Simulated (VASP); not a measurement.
# SrTiO3 (Pm-3m) in VASP: single point with PBEsol

Aim: the single point of SrTiO3 with PBEsol.

All numbers are computed with VASP 6.6.1; they aren't measurements. Logs are shortened: lines on timing, memory, paths and dates and some standing lists are left out, and cuts for length are marked.

### Step 1. The cell of the first run

It takes space group Pm-3m (No. 221, cubic). The conventional cell has a = 3.891 Å, b = 3.891 Å, c = 3.891 Å, α = 90.00°, β = 90.00°, γ = 90.00°. Within 3.6 Å of Sr (site symmetry m-3m) lie 12 O at 2.75 Å and 8 Ti at 3.37 Å. Within 2.6 Å of O (site symmetry 4/mmm) lie 2 Ti at 1.95 Å. Within 2.6 Å of Ti (site symmetry m-3m) lie 6 O at 1.95 Å.

### Step 2. Single point, PBEsol

Contents of INCAR:

```
PREC     = Accurate       # precision mode
ENCUT    = 600            # plane-wave cutoff, eV
EDIFF    = 1E-6           # SCF threshold, eV
ISMEAR   = 0              # smearing method
SIGMA    = 0.02           # smearing width, eV
LREAL    = F              # projectors in reciprocal space
LASPH    = T              # aspherical terms in the spheres
NELM     = 120            # most SCF steps
ALGO     = Normal         # electronic algorithm
ISIF     = 2              # what is computed and relaxed
LWAVE    = F              # write WAVECAR
LCHARG   = F              # write CHGCAR
GGA      = PS             # functional
NBANDS   = 28             # bands
GGA_COMPAT= F
```

Contents of KPOINTS:

```
Automatic mesh
0
Gamma
  8 8 8
```

Contents of POSCAR:

```
SrTiO3
1.0
    3.8914158707      0.0000000000      0.0000000000
    0.0000000000      3.8914158707      0.0000000000
    0.0000000000      0.0000000000      3.8914158707
Sr O Ti
1 3 1
Direct
    0.0000000000      0.0000000000      0.0000000000
    0.5000000000      0.5000000000      0.0000000000
    0.0000000000      0.5000000000      0.5000000000
    0.5000000000      0.0000000000      0.5000000000
    0.5000000000      0.5000000000      0.5000000000
```

Potentials or basis: VASP PAW PBE potentials, release 64 (Sr_sv, O, Ti_sv).

The run is started by

```console
> cat potpaw_PBE.64/Sr_sv/POTCAR potpaw_PBE.64/O/POTCAR potpaw_PBE.64/Ti_sv/POTCAR > POTCAR
> mpirun -np 1 vasp_std > vasp.out
```

OUTCAR:

```text
PREC = Accurate
   ENCUT = 600
   EDIFF = 1E-6
   ISMEAR = 0
   LREAL = F
   LASPH = T
   NELM = 120
   ISIF = 2
   GGA = PS

 ion  position               nearest neighbor table
   1  0.000  0.000  0.000-   2 2.75   3 2.75   4 2.75   3 2.75   4 2.75   2 2.75   3 2.75   3 2.75
                             2 2.75   4 2.75   4 2.75   2 2.75   5 3.37   5 3.37   5 3.37   5 3.37
   2  0.500  0.500  0.000-   5 1.95   5 1.95   1 2.75   1 2.75   1 2.75   1 2.75
   3  0.000  0.500  0.500-   5 1.95   5 1.95   1 2.75   1 2.75   1 2.75   1 2.75
   4  0.500  0.000  0.500-   5 1.95   5 1.95   1 2.75   1 2.75   1 2.75   1 2.75
   5  0.500  0.500  0.500-   2 1.95   3 1.95   4 1.95   2 1.95   4 1.95   3 1.95   1 3.37   1 3.37
                             1 3.37   1 3.37   1 3.37   1 3.37   1 3.37   1 3.37

  LATTYP: Found a simple cubic cell.
 ALAT       =     3.8914158707

  Lattice vectors:

 A1 = (   3.8914158707,   0.0000000000,   0.0000000000)
 A2 = (   0.0000000000,   3.8914158707,   0.0000000000)
 A3 = (   0.0000000000,   0.0000000000,   3.8914158707)

Analysis of symmetry for initial positions (statically):
=====================================================================
 Subroutine PRICEL returns:
 Original cell was already a primitive cell.

 Routine SETGRP: Setting up the symmetry group for a
 simple cubic supercell.

 Subroutine GETGRP returns: Found 48 space group operations
 (whereof 48 operations were pure point group operations)
 out of a pool of 48 trial point group operations.

The static configuration has the point symmetry O_h .

Analysis of symmetry for dynamics (positions and initial velocities):
=====================================================================
 Subroutine PRICEL returns:
 Original cell was already a primitive cell.

 Routine SETGRP: Setting up the symmetry group for a
 simple cubic supercell.

 Subroutine GETGRP returns: Found 48 space group operations
 (whereof 48 operations were pure point group operations)
 out of a pool of 48 trial point group operations.

The dynamic configuration has the point symmetry O_h .

 Subroutine INISYM returns: Found 48 space group operations
 (whereof 48 operations are pure point group operations),
 and found     1 'primitive' translations

----------------------------------------------------------------------------------------

                                     Primitive cell

  volume of cell :      58.9282

  direct lattice vectors                    reciprocal lattice vectors
     3.891415871  0.000000000  0.000000000     0.256975875  0.000000000  0.000000000
     0.000000000  3.891415871  0.000000000     0.000000000  0.256975875  0.000000000
     0.000000000  0.000000000  3.891415871     0.000000000  0.000000000  0.256975875

  length of vectors
     3.891415871  3.891415871  3.891415871     0.256975875  0.256975875  0.256975875

  position of ions in fractional coordinates (direct lattice)
     0.000000000  0.000000000  0.000000000
     0.500000000  0.500000000  0.000000000
     0.000000000  0.500000000  0.500000000
     0.500000000  0.000000000  0.500000000
     0.500000000  0.500000000  0.500000000

  ion indices of the primitive-cell ions
   primitive index   ion index
                 1           1
                 2           2
                 3           3
                 4           4
                 5           5

----------------------------------------------------------------------------------------

 KPOINTS: Automatic mesh

Automatic generation of k-mesh.
 Grid dimensions read from file:
 generate k-points for:    8    8    8

 Generating k-lattice:

  Cartesian coordinates                     Fractional coordinates (reciprocal lattice)
     0.032121984  0.000000000  0.000000000     0.125000000  0.000000000  0.000000000
     0.000000000  0.032121984  0.000000000     0.000000000  0.125000000  0.000000000
     0.000000000  0.000000000  0.032121984     0.000000000  0.000000000  0.125000000

  Length of vectors
     0.032121984  0.032121984  0.032121984

  Shift w.r.t. Gamma in fractional coordinates (k-lattice)
     0.000000000  0.000000000  0.000000000

 Subroutine IBZKPT returns following result:
 ===========================================

 Found     35 irreducible k-points:

 Following reciprocal coordinates:
            Coordinates               Weight
  0.000000  0.000000  0.000000      1.000000
  0.125000  0.000000  0.000000      6.000000
  0.250000  0.000000  0.000000      6.000000
  0.375000  0.000000  0.000000      6.000000
  0.500000  0.000000  0.000000      3.000000
  0.125000  0.125000  0.000000     12.000000
[... 16 lines left out ...]
  0.375000  0.375000  0.125000     24.000000
  0.500000  0.375000  0.125000     24.000000
 [... further k-points ...]
   k-points           NKPTS =     35   k-points in BZ     NKDIM =     35   number of bands    NBANDS=     28
   number of dos      NEDOS =    301   number of ions     NIONS =      5
   total plane-waves  NPLWV =  32768
   dimension x,y,z NGX =    32 NGY =   32 NGZ =   32
   dimension x,y,z NGXF=    64 NGYF=   64 NGZF=   64
   ions per type =               1   3   1
   NGX,Y,Z   is equivalent  to a cutoff of  13.67, 13.67, 13.67 a.u.
   NGXF,Y,Z  is equivalent  to a cutoff of  27.34, 27.34, 27.34 a.u.
 SYSTEM =  unknown system
   PREC   = accura    normal or accurate (medium, high low for compatibility)
   ISTART =      0    job   : 0-new  1-cont  2-samecut
   ICHARG =      2    charge: 1-file 2-atom 10-const
   ISPIN  =      1    spin polarized calculation?
   LNONCOLLINEAR =      F non collinear calculations
   LSORBIT =      F    spin-orbit coupling
   LASPH  =      T    aspherical Exc in radial PAW
   ENCUT  =  600.0 eV  44.10 Ry    6.64 a.u.   7.77  7.77  7.77*2*pi/ulx,y,z
   NELM   =    120;   NELMIN=  2; NELMDL= -5     # of ELM steps
   EDIFF  = 0.1E-05   stopping-criterion for ELM
   LREAL  =      F    real-space projection
   EDIFFG = 0.1E-04   stopping-criterion for IOM
   NSW    =      0    number of steps for IOM
   IBRION =     -1    ionic relax: 0-MD 1-quasi-New 2-CG
   NFREE  =      0    steps in history (QN), initial steepest desc. (CG)
   ISIF   =      2    stress and relaxation
   ISYM   =      2    0-nonsym 1-usesym 2-fastsym
   POTIM  = 0.5000    time-step for ionic-motion
   TEBEG  =    0.0;   TEEND  =   0.0 temperature during run
   PSTRESS=    0.0 pullay stress
   NELECT =      40.0000    total number of electrons
   NUPDOWN=      -1.0000    fix difference up-down
   EMIN   =  10.00;   EMAX   =-10.00  energy-range for DOS
   EFERMI =   0.00;   METHOD = LEGACY
   ISMEAR =     0;   SIGMA  =   0.02  broadening in eV -4-tet -1-fermi 0-gaus
   EFERMI_NEDOS =   21; number of points for ismear=-14 and -15
   IALGO  =     38    algorithm
   IMIX   =      4    mixing-type and parameters
     AMIX     =   0.40;   BMIX     =  1.00
     AMIX_MAG =   1.60;   BMIX_MAG =  1.00
  volume/ion in A,a.u.               =      11.79        79.53
  Fermi-wavevector in a.u.,A,eV,Ry     =   1.438756  2.718855 28.164320  2.070019
  Thomas-Fermi vector in A             =   2.557688
   LORBIT       =      0    0 simple, 1 ext, 2 COOP (PROOUT), +10 PAW based schemes
   GGA     = PS    functional components
   LHFCALC =     F    Hartree Fock is set to
   AEXX    =    0.0000 exact exchange contribution
   IVDW    =     0    specifies the selected vdW correction
   LEPSILON=     F    determine dielectric tensor
   LRPA    =     F    only Hartree local field effects (RPA)
 non-spin polarized calculation
 Gauss-broadening in eV      SIGMA  =   0.02
  energy-cutoff  :      600.00
  volume of cell :       58.93
 maximum number of plane-waves:      1996
 NGX is ok and might be reduce to    32
   NGX = 15   NGY = 15   NGZ = 15

 number of electron      39.9999983 magnetization

 Free energy of the ion-electron system (eV)
  ---------------------------------------------------
  ext. energy  EPLUGINS =         0.00000000
  ---------------------------------------------------
  free energy    TOTEN  =       -42.02157648 eV

  energy without entropy =      -42.02157648  energy(sigma->0) =      -42.02157648

 E-fermi :   4.2880     XC(G=0): -11.5953

 val. band max:        4.1102471866   @ k =   0.5000   0.5000   0.5000
 cond. band min:       5.9305250625   @ k =   0.0000   0.0000   0.0000
 fundamental gap:      1.8202778759
 Fermi energy:         4.2880067201

 k-point     1 :       0.0000    0.0000    0.0000
  band No.  band energies     occupation
      1     -52.0466      2.00000
      2     -28.5027      2.00000
      3     -28.4161      2.00000
      4     -28.4161      2.00000
      5     -28.4161      2.00000
      6     -13.2878      2.00000
[... 20 lines left out ...]
     27       9.3996      0.00000
     28      10.2226      0.00000

 k-point     2 :       0.1250    0.0000    0.0000
  band No.  band energies     occupation
      1     -52.0464      2.00000
      2     -28.5223      2.00000
      3     -28.4157      2.00000
      4     -28.4157      2.00000
      5     -28.4040      2.00000
      6     -13.2945      2.00000
[... 20 lines left out ...]
     27       9.6863      0.00000
     28      10.6026      0.00000

 k-point     3 :       0.2500    0.0000    0.0000
  band No.  band energies     occupation
      1     -52.0458      2.00000
      2     -28.5607      2.00000
      3     -28.4145      2.00000
      4     -28.4145      2.00000
      5     -28.3835      2.00000
      6     -13.3629      2.00000
[... 20 lines left out ...]
     27      10.3759      0.00000
     28      11.6328      0.00000

 k-point     4 :       0.3750    0.0000    0.0000
  band No.  band energies     occupation
      1     -52.0452      2.00000
      2     -28.5940      2.00000
      3     -28.4134      2.00000
      4     -28.4134      2.00000
      5     -28.3677      2.00000
      6     -13.4733      2.00000
[... 578 lines left out ...]
     27      12.2314      0.00000
     28      12.5403      0.00000

 k-point    23 :       0.3750    0.3750    0.1250
  band No.  band energies     occupation
      1     -52.0435      2.00000
      2     -28.5269      2.00000
      3     -28.4791      2.00000
      4     -28.4241      2.00000
      5     -28.4094      2.00000
      6     -12.8666      2.00000
[... 20 lines left out ...]
     27      12.3090      0.00000
     28      12.7638      0.00000

 k-point    24 :       0.5000    0.3750    0.1250
  band No.  band energies     occupation
      1     -52.0433      2.00000
      2     -28.5198      2.00000
      3     -28.4787      2.00000
      4     -28.4266      2.00000
      5     -28.4217      2.00000
      6     -12.7750      2.00000
[... 20 lines left out ...]
     27      12.3616      0.00000
     28      12.8723      0.00000

 [... further k-points ...]
[... 5 lines left out ...]
  --------------------------------------------------------------------------------------
  -------------------------------------------------------------------------------------
  Total        0.1694140      0.1694140      0.1694140      0.0000000      0.0000000     -0.0000000
  in kB        4.6061383      4.6061383      4.6061383      0.0000000      0.0000000     -0.0000000
  external PRESSURE =       4.6061383 kB  Pullay stress =       0.0000000 kB

 VOLUME and BASIS-vectors are now :
 -----------------------------------------------------------------------------
  energy-cutoff  :      600.00
  volume of cell :       58.93
      direct lattice vectors                 reciprocal lattice vectors
     3.891415871  0.000000000  0.000000000     0.256975875  0.000000000  0.000000000
     0.000000000  3.891415871  0.000000000     0.000000000  0.256975875  0.000000000
     0.000000000  0.000000000  3.891415871     0.000000000  0.000000000  0.256975875

 POSITION                                       TOTAL-FORCE (eV/Angst)
 -----------------------------------------------------------------------------------
      0.00000      0.00000      0.00000         0.000000      0.000000      0.000000
      1.94571      1.94571      0.00000         0.000000      0.000000      0.000000
      0.00000      1.94571      1.94571         0.000000      0.000000      0.000000
      1.94571      0.00000      1.94571         0.000000      0.000000      0.000000
      1.94571      1.94571      1.94571         0.000000      0.000000      0.000000
 -----------------------------------------------------------------------------------
    total drift:                                0.000000     -0.000000     -0.000000

  FREE ENERGIE OF THE ION-ELECTRON SYSTEM (eV)
  ---------------------------------------------------
  free  energy   TOTEN  =       -42.0215764799 eV

  energy  without entropy=      -42.0215764799  energy(sigma->0) =      -42.02157648
```

Wall time 59 s (1 thread of Intel Xeon 8481C, shared host); peak memory 0.22 GiB.

What came out:

```yaml
Free_energy: -42.0216 eV
Pressure: 0.5 GPa
Band_gap_on_the_k_mesh: 1.82 eV (least direct gap 2.17 eV)
```

Caveat: the PAW data sets were made with another functional, which shifts forces and pressure a little. A k mesh can miss the band edges.
